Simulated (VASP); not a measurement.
# Al (P6_3/mmc) in VASP: a series of runs

The runs below take Al through single point, with PBEsol.

Everything below comes from runs of VASP 6.6.1. Logs are shortened: lines on timing, memory, paths and dates and some standing lists are left out, and cuts for length are marked.

## (1) The cell of the first run

It takes space group P6_3/mmc (No. 194, hexagonal). Conventional cell: a = 2.930 Å, b = 2.930 Å, c = 4.787 Å, α = 90.00°, β = 90.00°, γ = 120.00°. Al (site symmetry -6m2) has 12 Al at 2.93 Å within 3.9 Å.

This isn't the form of Al at room conditions, which is fcc.

## (2) Single point, PBEsol

Contents of INCAR:

```
  ALGO = Normal
  EDIFF = 1E-7
  ENCUT = 520
  GGA = PS
  ISIF = 2
  ISMEAR = 0
  LASPH = T
  LCHARG = F
  LREAL = F
  LWAVE = F
  NBANDS = 10
  NELM = 80
  PREC = Accurate
  SIGMA = 0.15
```

Contents of KPOINTS:

```
k-points
0
Gamma
  18 18 10
```

Contents of POSCAR:

```
Al
1.0
    2.9295000000      0.0000000000      0.0000000000
   -1.4647500000      2.5370214204      0.0000000000
    0.0000000000      0.0000000000      4.7867000000
Al
2
Direct
    0.6666666667      0.3333333333      0.7500000000
    0.3333333333      0.6666666667      0.2500000000
```

Potentials or basis: VASP PAW PBE potentials, release 64 (Al).

Started as:

```
cat potpaw_PBE.64/Al/POTCAR > POTCAR
mpirun -np 1 vasp_std > vasp.out
```

OUTCAR:

```text
EDIFF = 1E-7
   ENCUT = 520
   GGA = PS
   ISIF = 2
   ISMEAR = 0
   LASPH = T
   LREAL = F
   NELM = 80
   PREC = Accurate

 ion  position               nearest neighbor table
   1  0.667  0.333  0.750-   2 2.93   2 2.93   2 2.93   2 2.93   2 2.93   2 2.93
   2  0.333  0.667  0.250-   1 2.93   1 2.93   1 2.93   1 2.93   1 2.93   1 2.93

  LATTYP: Found a hexagonal cell.
 ALAT       =     2.9295000000
 C/A-ratio  =     1.6339648404

  Lattice vectors:

 A1 = (   2.9295000000,   0.0000000000,   0.0000000000)
 A2 = (  -1.4647500000,   2.5370214204,   0.0000000000)
 A3 = (   0.0000000000,   0.0000000000,   4.7867000000)

Analysis of symmetry for initial positions (statically):
=====================================================================
 Subroutine PRICEL returns:
 Original cell was already a primitive cell.

 Routine SETGRP: Setting up the symmetry group for a
 hexagonal supercell.

 Subroutine GETGRP returns: Found 24 space group operations
 (whereof 12 operations were pure point group operations)
 out of a pool of 24 trial point group operations.

The static configuration has the point symmetry D_3d.
 The point group associated with its full space group is D_6h.

Analysis of symmetry for dynamics (positions and initial velocities):
=====================================================================
 Subroutine PRICEL returns:
 Original cell was already a primitive cell.

 Routine SETGRP: Setting up the symmetry group for a
 hexagonal supercell.

 Subroutine GETGRP returns: Found 24 space group operations
 (whereof 12 operations were pure point group operations)
 out of a pool of 24 trial point group operations.

The dynamic configuration has the point symmetry D_3d.
 The point group associated with its full space group is D_6h.

 Subroutine INISYM returns: Found 24 space group operations
 (whereof 12 operations are pure point group operations),
 and found     1 'primitive' translations

----------------------------------------------------------------------------------------

                                     Primitive cell

  volume of cell :      35.5757

  direct lattice vectors                    reciprocal lattice vectors
     2.929500000  0.000000000  0.000000000     0.341355180  0.197081505  0.000000000
    -1.464750000  2.537021420  0.000000000     0.000000000  0.394163010  0.000000000
     0.000000000  0.000000000  4.786700000     0.000000000  0.000000000  0.208912194

  length of vectors
     2.929500000  2.929500000  4.786700000     0.394163010  0.394163010  0.208912194

  position of ions in fractional coordinates (direct lattice)
     0.666666667  0.333333333  0.750000000
     0.333333333  0.666666667  0.250000000

  ion indices of the primitive-cell ions
   primitive index   ion index
                 1           1
                 2           2

----------------------------------------------------------------------------------------

 KPOINTS: k-points

Automatic generation of k-mesh.
 Grid dimensions read from file:
 generate k-points for:   18   18   10

 Generating k-lattice:

  Cartesian coordinates                     Fractional coordinates (reciprocal lattice)
     0.018964177  0.010948973  0.000000000     0.055555556  0.000000000  0.000000000
     0.000000000  0.021897945  0.000000000     0.000000000  0.055555556  0.000000000
     0.000000000  0.000000000  0.020891219     0.000000000  0.000000000  0.100000000

  Length of vectors
     0.021897945  0.021897945  0.020891219

  Shift w.r.t. Gamma in fractional coordinates (k-lattice)
     0.000000000  0.000000000  0.000000000

 Subroutine IBZKPT returns following result:
 ===========================================

 Found    222 irreducible k-points:

 Following reciprocal coordinates:
            Coordinates               Weight
  0.000000  0.000000  0.000000      1.000000
  0.055556 -0.000000  0.000000      6.000000
  0.111111 -0.000000  0.000000      6.000000
  0.166667  0.000000  0.000000      6.000000
  0.222222  0.000000  0.000000      6.000000
  0.277778 -0.000000  0.000000      6.000000
[... 16 lines left out ...]
  0.333333  0.111111  0.000000     12.000000
  0.388889  0.111111  0.000000     12.000000
 [... further k-points ...]
   k-points           NKPTS =    222   k-points in BZ     NKDIM =    222   number of bands    NBANDS=     10
   number of dos      NEDOS =    301   number of ions     NIONS =      2
   total plane-waves  NPLWV =  20736
   dimension x,y,z NGX =    24 NGY =   24 NGZ =   36
   dimension x,y,z NGXF=    48 NGYF=   48 NGZF=   72
   ions per type =               2
   NGX,Y,Z   is equivalent  to a cutoff of  13.62, 13.62, 12.50 a.u.
   NGXF,Y,Z  is equivalent  to a cutoff of  27.24, 27.24, 25.01 a.u.
 SYSTEM =  unknown system
   PREC   = accura    normal or accurate (medium, high low for compatibility)
   ISTART =      0    job   : 0-new  1-cont  2-samecut
   ICHARG =      2    charge: 1-file 2-atom 10-const
   ISPIN  =      1    spin polarized calculation?
   LNONCOLLINEAR =      F non collinear calculations
   LSORBIT =      F    spin-orbit coupling
   LASPH  =      T    aspherical Exc in radial PAW
   ENCUT  =  520.0 eV  38.22 Ry    6.18 a.u.   5.45  5.45  8.90*2*pi/ulx,y,z
   NELM   =     80;   NELMIN=  2; NELMDL= -5     # of ELM steps
   EDIFF  = 0.1E-06   stopping-criterion for ELM
   LREAL  =      F    real-space projection
   EDIFFG = 0.1E-05   stopping-criterion for IOM
   NSW    =      0    number of steps for IOM
   IBRION =     -1    ionic relax: 0-MD 1-quasi-New 2-CG
   NFREE  =      0    steps in history (QN), initial steepest desc. (CG)
   ISIF   =      2    stress and relaxation
   ISYM   =      2    0-nonsym 1-usesym 2-fastsym
   POTIM  = 0.5000    time-step for ionic-motion
   TEBEG  =    0.0;   TEEND  =   0.0 temperature during run
   PSTRESS=    0.0 pullay stress
   NELECT =       6.0000    total number of electrons
   NUPDOWN=      -1.0000    fix difference up-down
   EMIN   =  10.00;   EMAX   =-10.00  energy-range for DOS
   EFERMI =   0.00;   METHOD = LEGACY
   ISMEAR =     0;   SIGMA  =   0.15  broadening in eV -4-tet -1-fermi 0-gaus
   EFERMI_NEDOS =   21; number of points for ismear=-14 and -15
   IALGO  =     38    algorithm
   IMIX   =      4    mixing-type and parameters
     AMIX     =   0.40;   BMIX     =  1.00
     AMIX_MAG =   1.60;   BMIX_MAG =  1.00
  volume/ion in A,a.u.               =      17.79       120.04
  Fermi-wavevector in a.u.,A,eV,Ry     =   0.904497  1.709252 11.131137  0.818115
  Thomas-Fermi vector in A             =   2.027951
   LORBIT       =      0    0 simple, 1 ext, 2 COOP (PROOUT), +10 PAW based schemes
   GGA     = PS    functional components
   LHFCALC =     F    Hartree Fock is set to
   AEXX    =    0.0000 exact exchange contribution
   IVDW    =     0    specifies the selected vdW correction
   LEPSILON=     F    determine dielectric tensor
   LRPA    =     F    only Hartree local field effects (RPA)
 non-spin polarized calculation
 Gauss-broadening in eV      SIGMA  =   0.15
  energy-cutoff  :      520.00
  volume of cell :       35.58
 maximum number of plane-waves:       989
 NGX is ok and might be reduce to    24
   NGX = 11   NGY = 11   NGZ = 17

 number of electron       6.0000000 magnetization

 Free energy of the ion-electron system (eV)
  ---------------------------------------------------
  ext. energy  EPLUGINS =         0.00000000
  ---------------------------------------------------
  free energy    TOTEN  =        -8.06471510 eV

  energy without entropy =       -8.05324002  energy(sigma->0) =       -8.05897756

 E-fermi :   7.1787     XC(G=0):  -9.9873

 val. band max:        7.1456650754   @ k =   0.3333   0.0556   0.1000
 cond. band min:       7.1838026233   @ k =   0.3333   0.1667   0.0000
 fundamental gap:      0.0381375480
 Fermi energy:         7.1787337817

 k-point     1 :       0.0000    0.0000    0.0000
  band No.  band energies     occupation
      1      -3.4341      2.00000
      2       2.8902      2.00000
      3       2.9013      2.00000
      4      17.1334      0.00000
      5      17.1334      0.00000
      6      17.7348      0.00000
      7      17.7348      0.00000
      8      18.8935      0.00000
      9      20.4483      0.00000
     10      20.4908      0.00000

 k-point     2 :       0.0556   -0.0000    0.0000
  band No.  band energies     occupation
      1      -3.3631      2.00000
      2       2.9563      2.00000
      3       2.9712      2.00000
      4      15.7548      0.00000
      5      16.3442      0.00000
      6      17.5688      0.00000
      7      18.6483      0.00000
      8      19.5122      0.00000
      9      20.3716      0.00000
     10      20.8637      0.00000

 k-point     3 :       0.1111   -0.0000    0.0000
  band No.  band energies     occupation
      1      -3.1505      2.00000
      2       3.1547      2.00000
      3       3.1801      2.00000
      4      13.8050      0.00000
      5      15.4386      0.00000
      6      16.8646      0.00000
      7      19.1332      0.00000
      8      19.3648      0.00000
      9      19.9222      0.00000
     10      20.4007      0.00000

 k-point     4 :       0.1667    0.0000    0.0000
  band No.  band energies     occupation
      1      -2.7968      2.00000
      2       3.4852      2.00000
      3       3.5263      2.00000
      4      11.8560      0.00000
      5      14.6446      0.00000
      6      16.0539      0.00000
      7      17.5927      0.00000
      8      17.6262      0.00000
      9      19.7887      0.00000
     10      20.6481      0.00000
[... 222 lines left out ...]
 k-point    22 :       0.2778    0.1111    0.0000
  band No.  band energies     occupation
      1      -0.6929      2.00000
      2       5.4568      2.00000
      3       5.4618      2.00000
      4       6.8600      1.99735
      5      10.2577      0.00000
      6      12.6376      0.00000
      7      12.8657      0.00000
      8      16.1832      0.00000
      9      16.4381      0.00000
     10      17.4823      0.00000

 k-point    23 :       0.3333    0.1111    0.0000
  band No.  band energies     occupation
      1       0.2087      2.00000
      2       5.0356      2.00000
      3       6.3094      2.00000
      4       6.6041      2.00000
      5       9.8714      0.00000
      6      11.1591      0.00000
      7      11.4959      0.00000
      8      15.8900      0.00000
      9      16.0811      0.00000
     10      17.1842      0.00000

 k-point    24 :       0.3889    0.1111    0.0000
  band No.  band energies     occupation
      1       1.2394      2.00000
      2       3.6959      2.00000
      3       7.2596      0.44567
      4       7.4948      0.00288
      5       9.4152      0.00000
      6       9.8252      0.00000
      7      10.4482      0.00000
      8      15.7132      0.00000
      9      15.8696      0.00000
     10      17.0026      0.00000

 [... further k-points ...]

------------------------ aborting loop because EDIFF is reached ----------------------------------------

  FORCE on cell =-STRESS in cart. coord.  units (eV):
  Direction    XX          YY          ZZ          XY          YZ          ZX
  --------------------------------------------------------------------------------------
  -------------------------------------------------------------------------------------
  Total       -1.2355961     -1.2355961     -1.2370999     -0.0000000      0.0000000     -0.0000000
  in kB      -55.6459122    -55.6459122    -55.7136345     -0.0000000      0.0000000     -0.0000000
  external PRESSURE =     -55.6684863 kB  Pullay stress =       0.0000000 kB

 VOLUME and BASIS-vectors are now :
 -----------------------------------------------------------------------------
  energy-cutoff  :      520.00
  volume of cell :       35.58
      direct lattice vectors                 reciprocal lattice vectors
     2.929500000  0.000000000  0.000000000     0.341355180  0.197081505  0.000000000
    -1.464750000  2.537021420  0.000000000     0.000000000  0.394163010  0.000000000
     0.000000000  0.000000000  4.786700000     0.000000000  0.000000000  0.208912194

 POSITION                                       TOTAL-FORCE (eV/Angst)
 -----------------------------------------------------------------------------------
      1.46475      0.84567      3.59002         0.000000      0.000000      0.000000
     -0.00000      1.69135      1.19667        -0.000000     -0.000000      0.000000
 -----------------------------------------------------------------------------------
    total drift:                                0.000000     -0.000000     -0.000000

  FREE ENERGIE OF THE ION-ELECTRON SYSTEM (eV)
  ---------------------------------------------------
  free  energy   TOTEN  =        -8.0647150954 eV

  energy  without entropy=       -8.0532400154  energy(sigma->0) =       -8.05897756
```

Run time: 18 s. Hardware: 1 thread of Intel Xeon 6975P-C (Granite Rapids), shared host; peak memory 0.19 GiB.

What came out:

| Quantity | Value |
| --- | --- |
| Free energy | -8.0647 eV |
| Pressure | -5.6 GPa |
| Band gap on the k mesh | zero (bands 3 and 4 overlap by 7.11 eV) |

Caveat: the cell stands under tension; the PAW data sets were made with another functional, which shifts forces and pressure a little.

## (3) Single point, PBEsol

This run uses another cell than the first one, of 17.99 Å³/atom.

Contents of INCAR:

```
SYSTEM = Al
ALGO = Normal ; EDIFF = 1E-6
ENCUT = 520 ; GGA = PS
ISIF = 2 ; ISMEAR = 0
LASPH = .True. ; LCHARG = .False.
LREAL = .False. ; LWAVE = .False.
NBANDS = 10 ; NELM = 100
PREC = Accurate ; SIGMA = 0.15
```

Contents of KPOINTS:

```
k-points
0
Gamma
  18 18 10
  0 0 0
```

Contents of POSCAR:

```
Al
1.0
    2.9694000000      0.0000000000      0.0000000000
   -1.4847000000      2.5715758340      0.0000000000
    0.0000000000      0.0000000000      4.7125000000
Al
2
Direct
    0.6666666667      0.3333333333      0.7500000000
    0.3333333333      0.6666666667      0.2500000000
```

Potentials or basis: VASP PAW PBE potentials, release 64 (Al).

Started as:

```
cat potpaw_PBE.64/Al/POTCAR > POTCAR
mpirun -np 1 vasp_std > vasp.out
```

Wall time 18 s (1 thread of Intel Xeon 6975P-C (Granite Rapids), shared host); peak memory 0.19 GiB.

The run converged. Its results:

| Quantity | Value |
| --- | --- |
| Free energy | -8.0465 eV |
| Pressure | -6.1 GPa |
| Band gap on the k mesh | zero (bands 3 and 4 overlap by 7.52 eV) |

Stress tensor (GPa, compression positive):
```
-6.56  0.00  0.00
 0.00 -6.56  0.00
 0.00  0.00 -5.10
```

Levels at points of the mesh, in eV from the Fermi level:
```csv
k point,band 1,band 2,band 3,band 4,band 5,band 6
"(0.00, 0.00, 0.00)",-10.53,-4.09,-3.91,9.42,9.42,10.15
"(0.50, 0.00, 0.00)",-5.21,-4.86,0.65,1.26,1.66,1.74
"(0.00, 0.00, 0.50)",-8.87,-8.87,3.79,3.79,10.79,10.79
"(0.50, 0.00, 0.50)",-3.70,-3.70,-3.14,-3.14,6.34,6.34
```

Caveat: the cell stands under tension; the PAW data sets were made with another functional, which shifts forces and pressure a little.

The gap in the log of VASP goes by the Fermi energy; the results here count the filled bands.